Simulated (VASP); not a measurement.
# CdO (Fm-3m) in VASP: settings compared

The runs below take CdO through single point, with PBE, PBE+D4.

Program: VASP 6.6.1. These are calculated values, not measurements. Logs are shortened: lines on timing, memory, paths and dates and some standing lists are left out, and cuts for length are marked.

## Step 1: The cell of the first run

It takes space group Fm-3m (No. 225, cubic). The conventional cell has a = 4.722 Å, b = 4.722 Å, c = 4.722 Å, α = 90.00°, β = 90.00°, γ = 90.00°. Cd (site symmetry m-3m) has 6 O at 2.36 Å within 3.1 Å. Within 3.1 Å of O (site symmetry m-3m) lie 6 Cd at 2.36 Å.

## Step 2: Single point, PBE

INCAR

```
PREC = Accurate ; ENCUT = 700
EDIFF = 1E-6 ; ISMEAR = -1
SIGMA = 0.06802846561497 ; LREAL = F
LASPH = T ; NELM = 120
ALGO = Normal ; ISIF = 2
LWAVE = F ; LCHARG = F
GGA = PE ; NBANDS = 20
GGA_COMPAT = F
```

KPOINTS

```
regular mesh
0
Gamma
  4 4 4
```

POSCAR

```
CdO
1.0
    0.0000000000      2.3609927699      2.3609927699
    2.3609927699      0.0000000000      2.3609927699
    2.3609927699      2.3609927699      0.0000000000
Cd O
1 1
Direct
    0.0000000000      0.0000000000      0.0000000000
    0.5000000000      0.5000000000      0.5000000000
```

Potentials or basis: VASP PAW PBE potentials, release 64 (Cd_sv_GW, O).

Launch:

```bash
$ cat potpaw_PBE.64/Cd_sv_GW/POTCAR potpaw_PBE.64/O/POTCAR > POTCAR
$ mpirun -np 1 vasp_std > vasp.out
```

OUTCAR:

```text
PREC = Accurate
   ENCUT = 700
   EDIFF = 1E-6
   ISMEAR = -1
   LREAL = F
   LASPH = T
   NELM = 120
   ISIF = 2
   GGA = PE

 ion  position               nearest neighbor table
   1  0.000  0.000  0.000-
   2  0.500  0.500  0.500-

  LATTYP: Found a face centered cubic cell.
 ALAT       =     4.7219855398

  Lattice vectors:

 A1 = (   0.0000000000,   2.3609927699,   2.3609927699)
 A2 = (   2.3609927699,   0.0000000000,   2.3609927699)
 A3 = (   2.3609927699,   2.3609927699,   0.0000000000)

Analysis of symmetry for initial positions (statically):
=====================================================================
 Subroutine PRICEL returns:
 Original cell was already a primitive cell.

 Routine SETGRP: Setting up the symmetry group for a
 face centered cubic supercell.

 Subroutine GETGRP returns: Found 48 space group operations
 (whereof 48 operations were pure point group operations)
 out of a pool of 48 trial point group operations.

The static configuration has the point symmetry O_h .

Analysis of symmetry for dynamics (positions and initial velocities):
=====================================================================
 Subroutine PRICEL returns:
 Original cell was already a primitive cell.

 Routine SETGRP: Setting up the symmetry group for a
 face centered cubic supercell.

 Subroutine GETGRP returns: Found 48 space group operations
 (whereof 48 operations were pure point group operations)
 out of a pool of 48 trial point group operations.

The dynamic configuration has the point symmetry O_h .

 Subroutine INISYM returns: Found 48 space group operations
 (whereof 48 operations are pure point group operations),
 and found     1 'primitive' translations

----------------------------------------------------------------------------------------

                                     Primitive cell

  volume of cell :      26.3217

  direct lattice vectors                    reciprocal lattice vectors
     0.000000000  2.360992770  2.360992770    -0.211775320  0.211775320  0.211775320
     2.360992770  0.000000000  2.360992770     0.211775320 -0.211775320  0.211775320
[... 59 lines left out ...]
   PREC   = accura    normal or accurate (medium, high low for compatibility)
   ISTART =      0    job   : 0-new  1-cont  2-samecut
   ICHARG =      2    charge: 1-file 2-atom 10-const
   ISPIN  =      1    spin polarized calculation?
   LNONCOLLINEAR =      F non collinear calculations
   LSORBIT =      F    spin-orbit coupling
   LASPH  =      T    aspherical Exc in radial PAW
   ENCUT  =  700.0 eV  51.45 Ry    7.17 a.u.   7.20  7.20  7.20*2*pi/ulx,y,z
   NELM   =    120;   NELMIN=  2; NELMDL= -5     # of ELM steps
   EDIFF  = 0.1E-05   stopping-criterion for ELM
   LREAL  =      F    real-space projection
   EDIFFG = 0.1E-04   stopping-criterion for IOM
   NSW    =      0    number of steps for IOM
   IBRION =     -1    ionic relax: 0-MD 1-quasi-New 2-CG
   NFREE  =      0    steps in history (QN), initial steepest desc. (CG)
   ISIF   =      2    stress and relaxation
   ISYM   =      2    0-nonsym 1-usesym 2-fastsym
   POTIM  = 0.5000    time-step for ionic-motion
   TEBEG  =    0.0;   TEEND  =   0.0 temperature during run
   PSTRESS=    0.0 pullay stress
   NELECT =      26.0000    total number of electrons
   NUPDOWN=      -1.0000    fix difference up-down
   EMIN   =  10.00;   EMAX   =-10.00  energy-range for DOS
   EFERMI =   0.00;   METHOD = LEGACY
   ISMEAR =    -1;   SIGMA  =   0.07  broadening in eV -4-tet -1-fermi 0-gaus
   EFERMI_NEDOS =   21; number of points for ismear=-14 and -15
   IALGO  =     38    algorithm
   IMIX   =      4    mixing-type and parameters
     AMIX     =   0.40;   BMIX     =  1.00
     AMIX_MAG =   1.60;   BMIX_MAG =  1.00
  volume/ion in A,a.u.               =      13.16        88.81
  Fermi-wavevector in a.u.,A,eV,Ry     =   1.630402  3.081013 36.167140  2.658210
  Thomas-Fermi vector in A             =   2.722709
   LORBIT       =      0    0 simple, 1 ext, 2 COOP (PROOUT), +10 PAW based schemes
   GGA     = PE    functional components
   LHFCALC =     F    Hartree Fock is set to
   AEXX    =    0.0000 exact exchange contribution
   IVDW    =     0    specifies the selected vdW correction
   LEPSILON=     F    determine dielectric tensor
   LRPA    =     F    only Hartree local field effects (RPA)
 non-spin polarized calculation
  energy-cutoff  :      700.00
  volume of cell :       26.32
 maximum number of plane-waves:      1124
 NGX is ok and might be reduce to    30

 number of electron      25.9999992 magnetization

 Free energy of the ion-electron system (eV)
  ---------------------------------------------------
  ext. energy  EPLUGINS =         0.00000000
  ---------------------------------------------------
  free energy    TOTEN  =        -7.80898925 eV

  energy without entropy =       -7.80111486  energy(sigma->0) =       -7.80505205

 E-fermi :   4.9584     XC(G=0): -11.8298

 val. band max:        4.8042621237   @ k =   0.5000   0.0000   0.0000
 cond. band min:       7.4015765737   @ k =   0.2500   0.0000   0.0000
 fundamental gap:      2.5973144500
 Fermi energy:         4.9584400087

 k-point     1 :       0.0000    0.0000    0.0000
  band No.  band energies     occupation
      1     -95.6415      2.00000
      2     -56.7193      2.00000
      3     -56.7193      2.00000
      4     -56.7193      2.00000
      5     -12.4452      2.00000
      6      -1.8793      2.00000
[... 173 lines left out ...]
     19      23.1733      0.00000
     20      29.6676      0.00000

------------------------ aborting loop because EDIFF is reached ----------------------------------------

  FORCE on cell =-STRESS in cart. coord.  units (eV):
  Direction    XX          YY          ZZ          XY          YZ          ZX
  --------------------------------------------------------------------------------------
  -------------------------------------------------------------------------------------
  Total        0.6578471      0.6578471      0.6578471      0.0000000      0.0000000     -0.0000000
  in kB       40.0425336     40.0425336     40.0425336      0.0000000      0.0000000     -0.0000000
  external PRESSURE =      40.0425336 kB  Pullay stress =       0.0000000 kB

 VOLUME and BASIS-vectors are now :
 -----------------------------------------------------------------------------
  energy-cutoff  :      700.00
  volume of cell :       26.32
      direct lattice vectors                 reciprocal lattice vectors
     0.000000000  2.360992770  2.360992770    -0.211775320  0.211775320  0.211775320
     2.360992770  0.000000000  2.360992770     0.211775320 -0.211775320  0.211775320
     2.360992770  2.360992770  0.000000000     0.211775320  0.211775320 -0.211775320

 POSITION                                       TOTAL-FORCE (eV/Angst)
 -----------------------------------------------------------------------------------
      0.00000      0.00000      0.00000        -0.000000      0.000000     -0.000000
      2.36099      2.36099      2.36099         0.000000     -0.000000      0.000000
 -----------------------------------------------------------------------------------
    total drift:                                0.000000      0.000000      0.000000

  FREE ENERGIE OF THE ION-ELECTRON SYSTEM (eV)
  ---------------------------------------------------
  free  energy   TOTEN  =        -7.8089892476 eV

  energy  without entropy=       -7.8011148620  energy(sigma->0) =       -7.80505205
```

OSZICAR:

```text
N       E                     dE             d eps       ncg     rms          rms(c)
DAV:   1     0.539184297268E+03    0.53918E+03   -0.18255E+04   320   0.230E+03
DAV:   2     0.369358691590E+02   -0.50225E+03   -0.47666E+03   320   0.703E+02
DAV:   3    -0.807051824465E+01   -0.45006E+02   -0.44410E+02   468   0.247E+02
DAV:   4    -0.959053573754E+01   -0.15200E+01   -0.15191E+01   452   0.437E+01
DAV:   5    -0.962330466368E+01   -0.32769E-01   -0.32768E-01   436   0.653E+00    0.146E+01
DAV:   6    -0.786754000236E+01    0.17558E+01   -0.88197E+00   472   0.481E+01    0.156E+01
DAV:   7    -0.783051916040E+01    0.37021E-01   -0.86918E-01   480   0.109E+01    0.951E+00
DAV:   8    -0.781781900730E+01    0.12700E-01   -0.18085E-01   404   0.501E+00    0.818E-01
DAV:   9    -0.780889915220E+01    0.89199E-02   -0.42833E-02   448   0.215E+00    0.152E-01
DAV:  10    -0.780898207303E+01   -0.82921E-04   -0.21921E-03   368   0.420E-01    0.896E-02
DAV:  11    -0.780898911132E+01   -0.70383E-05   -0.43797E-05   464   0.739E-02    0.122E-02
DAV:  12    -0.780898924760E+01   -0.13628E-06   -0.31905E-06   356   0.174E-02
   1 F= -.78089892E+01 E0= -.78050521E+01  d E =-.787439E-02
```

Run time: 12 s. Hardware: 1 thread of Intel Xeon Platinum 8259CL at 2.50GHz (Skylake/Cascade Lake), shared host; peak memory 0.18 GiB.

What came out:

| Quantity | Value |
| --- | --- |
| Free energy | -7.8090 eV |
| Pressure | 4.0 GPa |
| Band gap on the k mesh | zero (bands 13 and 14 overlap by 0.44 eV) |

Caveat: the k points lie up to 0.58 Å⁻¹ apart; semilocal functionals underestimate gaps, and a narrow one can read as zero.

## Step 3: Single point, PBE+D4

This run uses another cell than the first one, of 12.46 Å³/atom.

INCAR

```
SYSTEM = CdO
PREC = Accurate ; ENCUT = 700
EDIFF = 1E-6 ; ISMEAR = 0
SIGMA = 0.018 ; LREAL = .FALSE.
LASPH = .TRUE. ; NELM = 120
ALGO = Normal ; ISIF = 2
LWAVE = .FALSE. ; LCHARG = .TRUE.
GGA = PE ; IVDW = 13
LELF = .TRUE. ; LVHAR = .TRUE.
NBANDS = 20 ; GGA_COMPAT = .FALSE.
```

KPOINTS

```
regular mesh
0
G
  6 6 6
  0 0 0
```

POSCAR

```
CdO
1.0
    0.0000000000      2.3185225105      2.3185225105
    2.3185225105      0.0000000000      2.3185225105
    2.3185225105      2.3185225105      0.0000000000
Cd O
1 1
Direct
    0.0000000000      0.0000000000      0.0000000000
    0.5000000000      0.5000000000      0.5000000000
```

Potentials or basis: VASP PAW PBE potentials, release 64 (Cd_sv_GW, O).

Launch:

```bash
$ cat potpaw_PBE.64/Cd_sv_GW/POTCAR potpaw_PBE.64/O/POTCAR > POTCAR
$ mpirun -np 1 vasp_std > vasp.out
```

Run time: 19 s. Hardware: 1 thread of Intel Xeon Platinum 8259CL at 2.50GHz (Skylake/Cascade Lake), shared host; peak memory 0.17 GiB.

Results (log left out):

```
Free energy                : -8.4031 eV
Pressure                   : 8.8 GPa
Band gap on the k mesh     : zero (bands 13 and 14 overlap by 0.33 eV)
Dispersion energy per atom : -0.325 eV
```

Levels at points of the mesh, in eV from the Fermi level:
```csv
k point,band 9,band 10,band 11,band 12,band 13,band 14,band 15,band 16,band 17,band 18
"(0.00, 0.00, 0.00)",-6.47,-6.47,-1.54,-1.54,-1.54,-0.34,14.52,17.30,17.30,17.30
"(0.50, 0.00, 0.00)",-6.20,-6.20,-3.91,-0.01,-0.01,4.44,7.59,12.07,12.07,18.17
"(0.50, 0.50, 0.00)",-6.04,-5.67,-4.63,-2.54,-2.54,4.07,8.67,11.37,13.64,13.64
```

Caveat: the k points lie up to 0.39 Å⁻¹ apart; semilocal functionals underestimate gaps, and a narrow one can read as zero.

## Step 4: Single point, PBE

INCAR

```
PREC = Accurate
ENCUT = 700
EDIFF = 1E-6
ISMEAR = -1
SIGMA = 0.0012
LREAL = F
LASPH = T
NELM = 120
ALGO = Normal
ISIF = 2
LWAVE = F
LCHARG = F
GGA = PE
NBANDS = 20
GGA_COMPAT = F
```

KPOINTS

```
Automatic mesh
0
Gamma
  6 6 6
```

POSCAR

```
CdO
1.0
    0.0000000000      2.3609927699      2.3609927699
    2.3609927699      0.0000000000      2.3609927699
    2.3609927699      2.3609927699      0.0000000000
Cd O
1 1
Direct
    0.0000000000      0.0000000000      0.0000000000
    0.5000000000      0.5000000000      0.5000000000
```

Launch:

```bash
$ cat potpaw_PBE.64/Cd_sv_GW/POTCAR potpaw_PBE.64/O/POTCAR > POTCAR
$ mpirun -np 1 vasp_std > vasp.out
```

Run time: 15 s. Hardware: 1 thread of AMD EPYC 7R13 (Zen 3), shared host; peak memory 0.15 GiB.

It converged, with:

```
Free energy            : -7.8242 eV
Pressure               : 3.7 GPa
Band gap on the k mesh : zero (bands 13 and 14 overlap by 0.44 eV)
```

Levels at points of the mesh, in eV from the Fermi level:
| k point | band 11 | band 12 | band 13 | band 14 | band 15 | band 16 |
| --- | --- | --- | --- | --- | --- | --- |
| (0.00, 0.00, 0.00) | -1.31 | -1.31 | -1.31 | -0.44 | 14.51 | 16.94 |
| (0.50, 0.00, 0.00) | -3.77 | 0.00 | 0.00 | 4.43 | 7.22 | 11.82 |
| (0.50, 0.50, 0.00) | -4.21 | -2.25 | -2.25 | 3.85 | 8.46 | 11.18 |

Caveat: the k points lie up to 0.38 Å⁻¹ apart; semilocal functionals underestimate gaps, and a narrow one can read as zero.

## Step 5: Summary

```tsv
level	cell	k mesh	smearing	gap on the mesh (eV)	pressure (GPa)
PBE	a = 3.339 Å, angles 60.0°, 2 atoms	4 × 4 × 4	fermi-dirac 0.0680285 eV	none	4.0
PBE+D4	a = 3.279 Å, angles 60.0°, 2 atoms	6 × 6 × 6	gaussian 0.018 eV	none	8.8
PBE	a = 3.339 Å, angles 60.0°, 2 atoms	6 × 6 × 6	fermi-dirac 0.0012 eV	none	3.7
```

Alike in all rows: task single point; potentials or basis VASP PAW PBE potentials, release 64 (Cd_sv_GW, O); no spin polarisation; cutoff (eV) 700.

Caveats: all runs use coarse meshes; semilocal functionals underestimate gaps, and a narrow one can read as zero.

Total energies depend on the potentials used, so only differences within one code and one set of settings carry meaning.

The gap in the log of VASP goes by the Fermi energy; the results here count the filled bands.